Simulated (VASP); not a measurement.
Set up this calculation in VASP 6.6.1, as the native input.

```yaml
Task: single point
Functional: PBE
Potentials_or_basis: VASP PAW PBE potentials, release 64 (Ti_sv)
Cutoff: 400 eV
k_mesh: 1 × 1 × 1
Occupations: fermi-dirac, width 0.05 eV
Spin: collinear spin, ferromagnetic start
Starting_moments: "[2.0] μB"
Dipole_correction: no
Further_INCAR_settings: ALGO = Normal; EDIFF = 1e-06; NBANDS = 16
```

The structure of Ti lies in POSCAR:

```
Ti
1.0
   10.0000000000      0.0000000000      0.0000000000
    0.0000000000     10.0000000000      0.0000000000
    0.0000000000      0.0000000000     10.0000000000
Ti
1
Direct
    0.0000000000      0.0000000000      0.0000000000
```

These files were run (other wordings do the same):

INCAR

```
  PREC = Accurate
  ENCUT = 400
  EDIFF = 1E-6
  ISMEAR = -1
  SIGMA = 0.05
  LREAL = False
  LASPH = True
  NELM = 200
  ALGO = Normal
  ISIF = 2
  LWAVE = False
  LCHARG = False
  ISPIN = 2
  MAGMOM = 2
  LORBIT = 11
  LMAXMIX = 4
  GGA = PE
  NBANDS = 16
  GGA_COMPAT = False
```

KPOINTS

```
regular mesh
0
Gamma
  1 1 1
```

Potentials or basis: VASP PAW PBE potentials, release 64 (Ti_sv).

The run is started by

```bash
$ cat potpaw_PBE.64/Ti_sv/POTCAR > POTCAR
$ mpirun -np 1 vasp_gam > vasp.out
```

It gave:

- Gap between the frontier levels: 0.04 eV
- Net moment: 3.32 μB per cell
- Site moments: Ti +2.19 μB
- Valence electrons inside the program's atomic spheres: Ti 10.19

It took 3.4 min on 1 thread of AMD EPYC 7R13, on a shared host, peak memory 0.86 GiB.
